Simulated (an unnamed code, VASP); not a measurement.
LuScN2 in VASP and in the unnamed code

Contents of INCAR:

```
  ALGO = Normal
  EDIFF = 1E-7
  EDIFFG = -0.01
  ENCUT = 600
  GGA = PE
  IBRION = 2
  ISIF = 3
  ISMEAR = 0
  LASPH = True
  LCHARG = False
  LREAL = False
  LWAVE = False
  NELM = 80
  NSW = 100
  PREC = Accurate
  SIGMA = 0.1
```

KPOINTS

```
k-points
0
Gamma
  14 14 8
```

The input POSCAR:

```
LuScN2
1.0
    3.1601649694      0.0000000000      0.0000000000
    0.0000000000      3.1601649694      0.0000000000
    0.0000000000      0.0000000000      6.3649841756
Lu Sc N
1 1 2
Direct
    0.5000000000      0.5000000000      0.1691978933
    0.5000000000      0.5000000000      0.7650465825
    0.5000000000      0.5000000000      0.4816534693
    0.0000000000      0.0000000000      0.9861505750
```

Input for the unnamed code:

```yaml
crystal:
  lattice:
    - [3.1601649694, 0.0, 0.0]
    - [0.0, 3.1601649694, 0.0]
    - [0.0, 0.0, 6.3649841756]
  atoms:
    - { symbol: Lu, position: [0.5, 0.5, 0.1691978933] }
    - { symbol: Sc, position: [0.5, 0.5, 0.7650465825] }
    - { symbol: "N", position: [0.5, 0.5, 0.4816534693] }
    - { symbol: "N", position: [0.0, 0.0, 0.986150575] }
basis:
  ecutwfc: 420
kpoints:
  mp_grid: { grid: [14, 14, 8] }
hamiltonian:
  xc: pbe
scf:
  occupations: { method: gaussian, width: 0.1 }
output:
  forces: true
  stress: true
  eigenvalues: true
relax:
  adjacent_minimum: "off"
  f_tol: 0.01
  max_steps: 80
  cell: { stress_tol: 0.05 }
```

Alike in both runs: task relaxation of cell and atoms; functional PBE; k mesh 14 × 14 × 8; occupations gaussian, width 0.1 eV; no spin polarisation.

|  | VASP | unnamed code |
| --- | --- | --- |
| version | VASP 6.6.1 | unnamed code |
| potentials or method | VASP PAW PBE potentials, release 64 (Lu, Sc_sv, N) | scalar-relativistic, plane waves, PAW |
| plane-wave cutoff (eV) | 600 | 420 |
| valence electrons in the cell | 46 | 46 |

The unnamed code gave:

* gap on the k mesh at the Fermi level, each at its own relaxed structure (eV): none
* relaxed volume (Å³/atom): 15.93
* relaxed length of the cell vector where the two differ most in proportion (Å): 6.364

Q: Estimate VASP's values.

A: gap on the k mesh at the Fermi level, each at its own relaxed structure (eV): none; relaxed volume (Å³/atom): 15.98; relaxed length of the cell vector where the two differ most in proportion (Å): 6.380.

A gap of «none» marks a metal or a gap that the smearing closes.

Spin-orbit coupling is off throughout.

How long it took:

|  | VASP | unnamed code |
| --- | --- | --- |
| wall time | not given | 7.4 min |
| run on | 1 core | 1 thread |
| processor | Intel Xeon 6975P-C (Granite Rapids) | AMD EPYC (Zen 3) |
| launch command | `mpirun -np 1 vasp_std > vasp.out` | `dft run input.yaml --threads 1 --pin off --max-ram 2560MiB --backend cpu --events-out ev --progress --plain --runs-dir out` |

Each run was timed once on a host shared with other jobs, which can slow it. The unnamed code's time covers its whole relaxation, of 6 steps. The unnamed code was a development build.
